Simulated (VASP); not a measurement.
# LiH (P3m1) in VASP: notebook, part 2 of 2

VASP 6.6.1. The steps go on from the part before.

### Step 3. Single point, PBEsol (the distance across one plane changed)

Contents of INCAR:

```
PREC = Accurate
ENCUT = 520
EDIFF = 1E-6
ISMEAR = 0
SIGMA = 0.05
LREAL = F
LASPH = T
NELM = 100
ALGO = Normal
ISIF = 2
LWAVE = F
LCHARG = F
GGA = PS
NBANDS = 24
```

Contents of KPOINTS:

```
Automatic mesh
0
Gamma
  9 9 2
```

Contents of POSCAR:

```
LiH
1.0
    1.9895719486     -1.9895719486      0.0000000000
    1.9895719486      0.0000000000     -1.9895719486
    8.1026253615      8.1026253615      8.1026253615
Li H
6 6
Direct
    1.0000000000      0.0000000000      0.3683198704
    0.3333333333      0.3333333333      0.2046221502
    0.6666666667      0.6666666667      0.5320175905
    1.0000000000      1.0000000000      0.8594130309
    0.3333333333      0.3333333333      0.6957153107
    0.6666666667      0.6666666667      0.0409244300
    0.6666666667      0.6666666667      0.2864710103
    0.0000000000      0.0000000000      0.1227732901
    0.3333333333      0.3333333333      0.4501687305
    0.6666666667      0.6666666667      0.7775641708
    1.0000000000      1.0000000000      0.6138664506
    0.3333333333      0.3333333333      0.9412618910
```

Potentials or basis: VASP PAW PBE potentials, release 64 (Li_sv, H).

Run with:

```console
> cat potpaw_PBE.64/Li_sv/POTCAR potpaw_PBE.64/H/POTCAR > POTCAR
> mpirun -np 1 vasp_std > vasp.out
```

OUTCAR:

```text
PREC = Accurate
   ENCUT = 520
   EDIFF = 1E-6
   ISMEAR = 0
   LREAL = F
   LASPH = T
   NELM = 100
   ISIF = 2
   GGA = PS

 ion  position               nearest neighbor table
   1  0.000  0.000  0.368-
   2  0.333  0.333  0.205-
   3  0.667  0.667  0.532-
   4  0.000  0.000  0.859-
   5  0.333  0.333  0.696-
   6  0.667  0.667  0.041-
[... 872 lines left out ...]
  Total       -0.4199225     -0.4199225     -0.4199225     -0.3838835     -0.3838835     -0.3838835
  in kB       -6.9921932     -6.9921932     -6.9921932     -6.3921027     -6.3921027     -6.3921027
  external PRESSURE =      -6.9921932 kB  Pullay stress =       0.0000000 kB

 VOLUME and BASIS-vectors are now :
 -----------------------------------------------------------------------------
  energy-cutoff  :      520.00
  volume of cell :       96.22
      direct lattice vectors                 reciprocal lattice vectors
     1.989571949 -1.989571949  0.000000000     0.167540226 -0.335080451  0.167540226
     1.989571949  0.000000000 -1.989571949     0.167540226  0.167540226 -0.335080451
     8.102625361  8.102625361  8.102625361     0.041138929  0.041138929  0.041138929

 POSITION                                       TOTAL-FORCE (eV/Angst)
 -----------------------------------------------------------------------------------
      2.98436      2.98436      2.98436         0.031923      0.031923      0.031923
      2.98436      0.99479      0.99479         0.033992      0.033992      0.033992
      6.96350      2.98436      2.98436         0.032635      0.032635      0.032635
      6.96350      6.96350      6.96350         0.131324      0.131324      0.131324
      6.96350      4.97393      4.97393         0.035215      0.035215      0.035215
      2.98436     -0.99479     -0.99479        -0.311734     -0.311734     -0.311734
      4.97393      0.99479      0.99479        -0.034068     -0.034068     -0.034068
      0.99479      0.99479      0.99479        -0.040363     -0.040363     -0.040363
      4.97393      2.98436      2.98436        -0.032517     -0.032517     -0.032517
      8.95307      4.97393      4.97393        -0.032950     -0.032950     -0.032950
      4.97393      4.97393      4.97393        -0.032047     -0.032047     -0.032047
      8.95307      6.96350      6.96350         0.218589      0.218589      0.218589
 -----------------------------------------------------------------------------------
    total drift:                               -0.000001     -0.000001     -0.000001

  FREE ENERGIE OF THE ION-ELECTRON SYSTEM (eV)
  ---------------------------------------------------
  free  energy   TOTEN  =       -36.6473609022 eV

  energy  without entropy=      -36.6473609022  energy(sigma->0) =      -36.64736090
```

OSZICAR:

```text
N       E                     dE             d eps       ncg     rms          rms(c)
DAV:   1     0.114588958586E+03    0.11459E+03   -0.10260E+04  1152   0.105E+03
DAV:   2    -0.142640594376E+02   -0.12885E+03   -0.12341E+03  1296   0.279E+02
DAV:   3    -0.370099505706E+02   -0.22746E+02   -0.22540E+02  2184   0.619E+01
DAV:   4    -0.379586344393E+02   -0.94868E+00   -0.94766E+00  1632   0.210E+01
DAV:   5    -0.380102587777E+02   -0.51624E-01   -0.51623E-01  1832   0.344E+00    0.660E+00
DAV:   6    -0.369764636910E+02    0.10338E+01   -0.57572E-01  1488   0.298E+00    0.335E+00
DAV:   7    -0.366287857524E+02    0.34768E+00   -0.86964E-01  1584   0.352E+00    0.506E-01
DAV:   8    -0.366478194100E+02   -0.19034E-01   -0.14270E-01  1664   0.175E+00    0.236E-01
DAV:   9    -0.366472267614E+02    0.59265E-03   -0.28011E-03  1640   0.283E-01    0.156E-01
DAV:  10    -0.366473934246E+02   -0.16666E-03   -0.78231E-04  1704   0.170E-01    0.717E-02
DAV:  11    -0.366473641824E+02    0.29242E-04   -0.10845E-04  1576   0.750E-02    0.181E-02
DAV:  12    -0.366473611313E+02    0.30510E-05   -0.21237E-05  2024   0.242E-02    0.346E-03
DAV:  13    -0.366473609022E+02    0.22909E-06   -0.26653E-06  1392   0.115E-02
   1 F= -.36647361E+02 E0= -.36647361E+02  d E =-.224972E-28
```

stdout:

```text
POSCAR found type information on POSCAR LiH
 POSCAR found :  2 types and      12 ions
 scaLAPACK will be used
 -----------------------------------------------------------------------------
|                                                                             |
|                                                                             |
|     You enforced a specific xc type in the INCAR file but a different       |
|     I HOPE YOU KNOW WHAT YOU ARE DOING!                                     |
|                                                                             |
 -----------------------------------------------------------------------------

 LDA part: xc-table for (Slater+PW92), standard interpolation
 POSCAR, INCAR and KPOINTS ok, starting setup
 FFT: planning ... GRIDC
 FFT: planning ... GRID_SOFT
 FFT: planning ... GRID
 WAVECAR not read
 entering main loop
```

Run time: 76 s. Hardware: 1 thread of Oxide Virtual Turin-like, shared host; peak memory 0.2 GiB.

Results:

| Item | Value |
| --- | --- |
| Free energy | -36.6474 eV |
| Largest force | 0.540 eV/Å |
| Band gap on the k mesh | 2.94 eV |

Forces on the atoms (eV/Å):
```
Li   0.032  0.032  0.032
Li   0.034  0.034  0.034
Li   0.033  0.033  0.033
Li   0.131  0.131  0.131
Li   0.035  0.035  0.035
Li  -0.312 -0.312 -0.312
H   -0.034 -0.034 -0.034
H   -0.040 -0.040 -0.040
H   -0.033 -0.033 -0.033
H   -0.033 -0.033 -0.033
H   -0.032 -0.032 -0.032
H    0.219  0.219  0.219
```

Caveat: the cell differs from its parent crystal (the distance across one plane changed); the cutoff is under 1.25 times the usual one of these potentials, so pressure, stress and relaxed cells hold a basis-set (Pulay) error; the PAW data sets were made with another functional, which shifts forces and pressure a little.
